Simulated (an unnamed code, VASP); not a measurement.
## FeNi: VASP beside the unnamed code

File INCAR:

```
SYSTEM = FeNi
ALGO     = Normal         ! electronic algorithm
EDIFF    = 1E-6           ! SCF threshold, eV
ENCUT    = 520            ! plane-wave cutoff, eV
GGA      = PS             ! functional
ISIF     = 2              ! what is computed and relaxed
ISMEAR   = -1             ! smearing method
ISPIN    = 2              ! spin polarisation
LASPH    = .TRUE.         ! aspherical terms in the spheres
LCHARG   = .FALSE.        ! write CHGCAR
LMAXMIX  = 4              ! l up to which the mixer works
LORBIT   = 11             ! projections on sites
LREAL    = .FALSE.        ! projectors in reciprocal space
LWAVE    = .FALSE.        ! write WAVECAR
MAGMOM   = 1 3            ! initial moments
NBANDS   = 20             ! bands
NELM     = 150            ! most SCF steps
PREC     = Accurate       ! precision mode
SIGMA    = 0.05           ! smearing width, eV
```

KPOINTS

```
k-points
0
G
  10 10 8
  0 0 0
```

The input POSCAR:

```
FeNi
1.0
    2.4987660737      0.0000000000      0.0000000000
    0.0000000000      2.4987660737      0.0000000000
    0.0000000000      0.0000000000      3.5335886601
Ni Fe
1 1
Direct
    0.5000000000      0.5000000000      0.5000000000
    0.0000000000      0.0000000000      0.0000000000
```

Contents of input.yaml:

```yaml
crystal:
  lattice:
    - [2.4987660737, 0.0, 0.0]
    - [0.0, 2.4987660737, 0.0]
    - [0.0, 0.0, 3.5335886601]
  atoms:
    - { symbol: Ni, position: [0.5, 0.5, 0.5], spin: 1.0 }
    - { symbol: Fe, position: [0.0, 0.0, 0.0], spin: 3.0 }
hamiltonian:
  xc: pbesol
  pseudopotentials: { kind: paw }
magnetization:
  spin_polarized: true
kpoints:
  mp_grid: { grid: [10, 10, 8] }
scf:
  occupations: { method: fermi_dirac, width: 0.05 }
output:
  forces: true
  stress: true
  eigenvalues: true
```

Alike in both runs: task single point; functional PBEsol; k mesh 10 × 10 × 8; occupations fermi-dirac, width 0.05 eV; collinear spin.

|  | VASP | unnamed code |
| --- | --- | --- |
| version | VASP 6.6.1 | unnamed code |
| potentials or method | VASP PAW PBE potentials, release 64 (Ni, Fe) | unnamed-code PAW |
| plane-wave cutoff (eV) | 520 | 420 |
| valence electrons in the cell | 18 | 34 |

```tsv
	VASP	unnamed code	unnamed code less VASP
gap on the k mesh at the Fermi level (eV)	none	none	-
pressure (GPa)	-4.0	-4.3	-0.24
traceless stress, the component that is largest in VASP (GPa)	0.07	0.02	-0.043
net moment per atom (μB)	1.63	1.63	+0.001
size of the moment on the site where the two differ most (μB)	0.64	0.70	+0.065
```

VASP's potentials were made for PBE, not for PBEsol. Site moments also hang on the region over which each program counts them. A gap of «none» marks a metal or a gap that the smearing closes. VASP's potentials hold 18 valence electrons a cell and the unnamed code's 34, so a difference there can come from the potentials and not from the codes.

Run times:

- unnamed code: 6.7 s of wall time on 2 threads of an Arm Neoverse V1, started by `dft run input.yaml --threads 2 --pin off --max-ram 5632MiB --backend cpu --events-out ev --progress --plain --runs-dir out`.

Each run was timed once on a shared host, so it is rough. A time includes anything else that the run computed. The unnamed code was a development build.
